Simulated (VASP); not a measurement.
As, 2 atoms in the cell. The structure is trigonal, space group R-3m (No. 166). The conventional cell has a = 3.763 Å, b = 3.763 Å, c = 10.684 Å, α = 90.00°, β = 90.00°, γ = 120.00°. Within 3.3 Å of As (site symmetry 3m) lie 6 As at 2.52 to 3.16 Å. 

* Program: VASP 6.6.1
* Task: single point
* Functional: LDA
* Potentials or basis: VASP PAW LDA potentials, release 64 (As)
* Cutoff: 520 eV
* k mesh: 8 × 8 × 8
* Occupations: fermi-dirac, width 0.02 eV
* Spin: no spin polarisation
* Dipole correction: no
* Further INCAR settings: ALGO = Normal; EDIFF = 1e-07; NBANDS = 12

Potentials or basis: VASP PAW LDA potentials, release 64 (As).

Run with:

```console
$ cat potpaw_LDA.64/As/POTCAR > POTCAR
$ mpirun -np 1 vasp_std > vasp.out
```

Hardware: 1 thread of Intel(R) Xeon(R) Platinum 8488C (Sapphire Rapids), on a shared host.

Task: Estimate the wall time of this run.

Result: Run time: 32 s on 1 thread of Intel(R) Xeon(R) Platinum 8488C (Sapphire Rapids), on a shared host, peak memory 0.16 GiB. Counts: scf iterations 12, k points 65.
